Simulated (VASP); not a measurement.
# GaP (F-43m) in VASP: further runs

The runs below take GaP through relaxation of cell and atoms, single point, with r2SCAN+D4, r2SCAN, LDA.

All numbers are computed with VASP 6.6.1; they aren't measurements. Logs are shortened: lines on timing, memory, paths and dates and some standing lists are left out, and cuts for length are marked.

**The experiment to reproduce.**

From “Stacking defects in GaP nanowires: Electronic structure and optical properties”, 2018, arxiv:1810.01194, for a bulk crystal of GaP at 10 K: band gap 2.34 eV (indirect).

How close the calculation comes is told below.

## (1) The cell of the first run

It takes space group F-43m (No. 216, cubic). Conventional cell: a = 5.451 Å, b = 5.451 Å, c = 5.451 Å, α = 90.00°, β = 90.00°, γ = 90.00°. Within 3.1 Å of Ga (site symmetry -43m) lie 4 P at 2.36 Å. P (site symmetry -43m) has 4 Ga at 2.36 Å within 3.1 Å.

## (2) Relaxation of cell and atoms, r2SCAN+D4

Input file POSCAR:

```
GaP
1.0
    0.0000000000      2.7252500000      2.7252500000
    2.7252500000      0.0000000000      2.7252500000
    2.7252500000      2.7252500000      0.0000000000
Ga P
1 1
Direct
    0.0000000000      0.0000000000      0.0000000000
    0.2500000000      0.2500000000      0.2500000000
```

Input file INCAR.step1:

```
PREC = Accurate
ENCUT = 550
ISMEAR = 0
SIGMA = 0.01
LREAL = False
LASPH = True
NELM = 120
GGA = PE
ALGO = Normal
EDIFF = 1E-5
LWAVE = True
LCHARG = False
GGA_COMPAT = False
IBRION = 2
ISIF = 3
EDIFFG = -0.005
NELMIN = 4
NSW = 100
```

Input file INCAR.step2:

```
PREC = Accurate
ENCUT = 550
EDIFF = 1E-7
ISMEAR = 0
SIGMA = 0.01
LREAL = False
LASPH = True
NELM = 120
ALGO = Normal
ISIF = 3
LWAVE = False
LCHARG = False
METAGGA = R2SCAN
LMIXTAU = True
IVDW = 13
VDW_S6 = 1.0
VDW_S8 = 0.6018749
VDW_A1 = 0.51559235
VDW_A2 = 5.77342911
IBRION = 2
NSW = 80
EDIFFG = -0.01
ISTART = 1
GGA_COMPAT = False
NELMIN = 4
```

Input file KPOINTS:

```
Automatic mesh
0
Gamma
  6 6 6
```

Potentials or basis: VASP PAW PBE potentials, release 64 (Ga_d, P).

Launch:

```console
cat potpaw_PBE.64/Ga_d/POTCAR potpaw_PBE.64/P/POTCAR > POTCAR
cp INCAR.step1 INCAR
mpirun -np 1 vasp_std > vasp.out
cp INCAR.step2 INCAR
mpirun -np 1 vasp_std > vasp.out
```

OUTCAR:

```text
PREC = Accurate
   ENCUT = 550
   EDIFF = 1E-7
   ISMEAR = 0
   LREAL = False
   LASPH = True
   NELM = 120
   ISIF = 3
   METAGGA = R2SCAN
   IVDW = 13
   IBRION = 2
   NSW = 80
   EDIFFG = -0.01
   ISTART = 1
   NELMIN = 4

 ion  position               nearest neighbor table
   1  0.000  0.000  0.000-   2 2.36   2 2.36   2 2.36   2 2.36
   2  0.250  0.250  0.250-   1 2.36   1 2.36   1 2.36   1 2.36

  LATTYP: Found a face centered cubic cell.
 ALAT       =     5.4505000000

  Lattice vectors:

 A1 = (   0.0000000000,   2.7252500000,   2.7252500000)
 A2 = (   2.7252500000,   0.0000000000,   2.7252500000)
 A3 = (   2.7252500000,   2.7252500000,   0.0000000000)

Analysis of symmetry for initial positions (statically):
=====================================================================
 Subroutine PRICEL returns:
 Original cell was already a primitive cell.

 Routine SETGRP: Setting up the symmetry group for a
 face centered cubic supercell.

 Subroutine GETGRP returns: Found 24 space group operations
 (whereof 24 operations were pure point group operations)
 out of a pool of 48 trial point group operations.

The static configuration has the point symmetry T_d .

Analysis of symmetry for dynamics (positions and initial velocities):
=====================================================================
 Subroutine PRICEL returns:
 Original cell was already a primitive cell.

 Routine SETGRP: Setting up the symmetry group for a
 face centered cubic supercell.

 Subroutine GETGRP returns: Found 24 space group operations
 (whereof 24 operations were pure point group operations)
 out of a pool of 48 trial point group operations.

The dynamic configuration has the point symmetry T_d .

 Subroutine INISYM returns: Found 24 space group operations
 (whereof 24 operations are pure point group operations),
 and found     1 'primitive' translations

----------------------------------------------------------------------------------------

                                     Primitive cell

  volume of cell :      40.4808

  direct lattice vectors                    reciprocal lattice vectors
     0.000000000  2.725250000  2.725250000    -0.183469406  0.183469406  0.183469406
     2.725250000  0.000000000  2.725250000     0.183469406 -0.183469406  0.183469406
     2.725250000  2.725250000  0.000000000     0.183469406  0.183469406 -0.183469406

  length of vectors
     3.854085511  3.854085511  3.854085511     0.317778334  0.317778334  0.317778334

  position of ions in fractional coordinates (direct lattice)
     0.000000000  0.000000000  0.000000000
     0.250000000  0.250000000  0.250000000

  ion indices of the primitive-cell ions
   primitive index   ion index
                 1           1
                 2           2

----------------------------------------------------------------------------------------

 KPOINTS: Automatic mesh

Automatic generation of k-mesh.
 Grid dimensions read from file:
 generate k-points for:    6    6    6

 Generating k-lattice:

  Cartesian coordinates                     Fractional coordinates (reciprocal lattice)
    -0.030578234  0.030578234  0.030578234     0.166666667  0.000000000  0.000000000
     0.030578234 -0.030578234  0.030578234     0.000000000  0.166666667  0.000000000
     0.030578234  0.030578234 -0.030578234     0.000000000  0.000000000  0.166666667

  Length of vectors
     0.052963056  0.052963056  0.052963056

  Shift w.r.t. Gamma in fractional coordinates (k-lattice)
     0.000000000  0.000000000  0.000000000

 Subroutine IBZKPT returns following result:
 ===========================================

 Found     16 irreducible k-points:

 Following reciprocal coordinates:
            Coordinates               Weight
  0.000000  0.000000  0.000000      1.000000
  0.166667  0.000000  0.000000      8.000000
  0.333333  0.000000  0.000000      8.000000
  0.500000  0.000000  0.000000      4.000000
  0.166667  0.166667  0.000000      6.000000
  0.333333  0.166667  0.000000     24.000000
[... 8 lines left out ...]
 -0.333333  0.333333  0.166667     24.000000
 -0.333333  0.500000  0.166667     12.000000
   k-points           NKPTS =     16   k-points in BZ     NKDIM =     16   number of bands    NBANDS=     13
   number of dos      NEDOS =    301   number of ions     NIONS =      2
   total plane-waves  NPLWV =  27000
   dimension x,y,z NGX =    30 NGY =   30 NGZ =   30
   dimension x,y,z NGXF=    60 NGYF=   60 NGZF=   60
   ions per type =               1   1
   NGX,Y,Z   is equivalent  to a cutoff of  12.94, 12.94, 12.94 a.u.
   NGXF,Y,Z  is equivalent  to a cutoff of  25.88, 25.88, 25.88 a.u.
 SYSTEM =  unknown system
   PREC   = accura    normal or accurate (medium, high low for compatibility)
   ISTART =      1    job   : 0-new  1-cont  2-samecut
   ICHARG =      0    charge: 1-file 2-atom 10-const
   ISPIN  =      1    spin polarized calculation?
   LNONCOLLINEAR =      F non collinear calculations
   LSORBIT =      F    spin-orbit coupling
   LASPH  =      T    aspherical Exc in radial PAW
   ENCUT  =  550.0 eV  40.42 Ry    6.36 a.u.   7.37  7.37  7.37*2*pi/ulx,y,z
   NELM   =    120;   NELMIN=  4; NELMDL=  0     # of ELM steps
   EDIFF  = 0.1E-06   stopping-criterion for ELM
   LREAL  =      F    real-space projection
   EDIFFG = -.1E-01   stopping-criterion for IOM
   NSW    =     80    number of steps for IOM
   IBRION =      2    ionic relax: 0-MD 1-quasi-New 2-CG
   NFREE  =      1    steps in history (QN), initial steepest desc. (CG)
   ISIF   =      3    stress and relaxation
   ISYM   =      2    0-nonsym 1-usesym 2-fastsym
   POTIM  = 0.5000    time-step for ionic-motion
   TEBEG  =    0.0;   TEEND  =   0.0 temperature during run
   PSTRESS=    0.0 pullay stress
   NELECT =      18.0000    total number of electrons
   NUPDOWN=      -1.0000    fix difference up-down
   EMIN   =  10.00;   EMAX   =-10.00  energy-range for DOS
   EFERMI =   0.00;   METHOD = LEGACY
   ISMEAR =     0;   SIGMA  =   0.01  broadening in eV -4-tet -1-fermi 0-gaus
   EFERMI_NEDOS =   21; number of points for ismear=-14 and -15
   IALGO  =     38    algorithm
   IMIX   =      4    mixing-type and parameters
     AMIX     =   0.40;   BMIX     =  1.00
     AMIX_MAG =   1.60;   BMIX_MAG =  1.00
  volume/ion in A,a.u.               =      20.24       136.59
  Fermi-wavevector in a.u.,A,eV,Ry     =   1.249538  2.361284 21.243377  1.561344
  Thomas-Fermi vector in A             =   2.383574
   LORBIT       =      0    0 simple, 1 ext, 2 COOP (PROOUT), +10 PAW based schemes
   METAGGA = R2SCAN    functional components
   LHFCALC =     F    Hartree Fock is set to
   AEXX    =    0.0000 exact exchange contribution
   IVDW    =    13    specifies the selected vdW correction
   LEPSILON=     F    determine dielectric tensor
   LRPA    =     F    only Hartree local field effects (RPA)
 conjugate gradient relaxation of ions
 non-spin polarized calculation
 Gauss-broadening in eV      SIGMA  =   0.01
  energy-cutoff  :      550.00
  volume of cell :       40.48
 maximum number of plane-waves:      1243
 NGX is ok and might be reduce to    30

--------------------------------------- Ionic step        1  -------------------------------------------

 number of electron      17.9999989 magnetization

 Free energy of the ion-electron system (eV)
  ---------------------------------------------------
  ext. energy  EPLUGINS =         0.00000000
  ---------------------------------------------------
  free energy    TOTEN  =       -21.45094597 eV

  energy without entropy =      -21.45094597  energy(sigma->0) =      -21.45094597

------------------------ aborting loop because EDIFF is reached ----------------------------------------

  DFT-D4 for vdW energy calculation

  Edisp (eV):   -0.29120

  FORCE on cell =-STRESS in cart. coord.  units (eV):
  Direction    XX          YY          ZZ          XY          YZ          ZX
  --------------------------------------------------------------------------------------
  -------------------------------------------------------------------------------------
  Total      -0.26145    -0.26145    -0.26145     0.00000     0.00000     0.00000
  in kB     -10.34798   -10.34798   -10.34798     0.00000     0.00000     0.00000
  external pressure =      -10.35 kB  Pullay stress =        0.00 kB

 VOLUME and BASIS-vectors are now :
 -----------------------------------------------------------------------------
  energy-cutoff  :      550.00
  volume of cell :       40.48
      direct lattice vectors                 reciprocal lattice vectors
     0.000000000  2.725250000  2.725250000    -0.183469406  0.183469406  0.183469406
     2.725250000  0.000000000  2.725250000     0.183469406 -0.183469406  0.183469406
     2.725250000  2.725250000  0.000000000     0.183469406  0.183469406 -0.183469406
[... 41 lines left out ...]
 POSITION                                       TOTAL-FORCE (eV/Angst)
 -----------------------------------------------------------------------------------
      2.70806      2.70806      0.00000        -0.000000     -0.000000     -0.000000
      1.35403      1.35403      1.35403         0.000000      0.000000      0.000000
 -----------------------------------------------------------------------------------
    total drift:                               -0.000002     -0.000002     -0.000001

  FREE ENERGIE OF THE ION-ELECTRON SYSTEM (eV)
  ---------------------------------------------------
  free  energy   TOTEN  =       -21.7431800007 eV

  energy  without entropy=      -21.7431800007  energy(sigma->0) =      -21.74318000

--------------------------------------- Ionic step        3  -------------------------------------------

 number of electron      17.9999987 magnetization

 Free energy of the ion-electron system (eV)
  ---------------------------------------------------
  ext. energy  EPLUGINS =         0.00000000
  ---------------------------------------------------
  free energy    TOTEN  =       -21.44939015 eV

  energy without entropy =      -21.44939015  energy(sigma->0) =      -21.44939015

 E-fermi :   4.6406     XC(G=0): -10.6056

 val. band max:        4.5919312076   @ k =   0.0000   0.0000   0.0000
 cond. band min:       6.4760099272   @ k =   0.5000   0.5000   0.0000
 fundamental gap:      1.8840787196
 Fermi energy:         4.6405684445

 k-point     1 :       0.0000    0.0000    0.0000
  band No.  band energies     occupation
      1     -10.4241      2.00000
      2     -10.4241      2.00000
      3     -10.4241      2.00000
      4     -10.3066      2.00000
      5     -10.3066      2.00000
      6      -8.5242      2.00000
      7       4.5919      2.00000
      8       4.5919      2.00000
      9       4.5919      2.00000
     10       7.0414      0.00000
     11       8.7760      0.00000
     12       8.7760      0.00000
     13       8.7760      0.00000

 k-point     2 :       0.1667    0.0000    0.0000
  band No.  band energies     occupation
      1     -10.4526      2.00000
      2     -10.4153      2.00000
      3     -10.4153      2.00000
      4     -10.3065      2.00000
      5     -10.3065      2.00000
      6      -8.1425      2.00000
      7       2.1671      2.00000
      8       4.1992      2.00000
      9       4.1992      2.00000
     10       7.4687      0.00000
     11       9.3601      0.00000
[... 250 lines left out ...]
 POSITION                                       TOTAL-FORCE (eV/Angst)
 -----------------------------------------------------------------------------------
      0.00000      0.00000      0.00000        -0.000000     -0.000000      0.000000
      1.35717      1.35717      1.35717         0.000000      0.000000     -0.000000
 -----------------------------------------------------------------------------------
    total drift:                               -0.000002     -0.000002     -0.000002

  FREE ENERGIE OF THE ION-ELECTRON SYSTEM (eV)
  ---------------------------------------------------
  free  energy   TOTEN  =       -21.7437486882 eV

  energy  without entropy=      -21.7437486882  energy(sigma->0) =      -21.74374869

 reached required accuracy - stopping structural energy minimisation
```

Wall time 3.5 min (1 thread of Intel Xeon (Emerald Rapids), shared host); peak memory 0.19 GiB.

Results:

```yaml
Free_energy: -21.7437 eV
Relaxed_volume: 20.00 Å³/atom
Relaxed_cell: a = 3.839 Å, b = 3.839 Å, c = 3.839 Å, α = 60.00°, β = 60.00°, γ = 60.00°
Space_group_after_relaxing_to_0.1_Å: F-43m (No. 216)
Energy_gained_by_relaxing: 0.8 meV/atom
Ionic_steps: 3
Pressure_after_relaxing: 0.0 GPa
Band_gap_on_the_k_mesh: 1.88 eV (least direct gap 2.45 eV)
Dispersion_energy_per_atom: -0.147 eV
```

The path:
| step | energy change (eV) | largest force (eV/Å) | pressure (GPa) | volume (Å³) |
| --- | --- | --- | --- | --- |
| 1 | 0.0000 | 0.0000 | -1.03 | 40.48 |
| 2 | -0.0010 | 0.0000 | 0.68 | 39.72 |
| 3 | -0.0016 | 0.0000 | 0.04 | 40.00 |

Final structure:
```
Ga P
1.0
     0.00000    2.71435    2.71435
     2.71435    0.00000    2.71435
     2.71435    2.71435    0.00000
Ga P
1 1
Cartesian
  0.0000 0.0000 0.0000
  1.3572 1.3572 1.3572
```

Caveat: the PAW data sets were made with another functional, which shifts forces and pressure a little. A k mesh can miss the band edges.

[end of part 1 of 3]
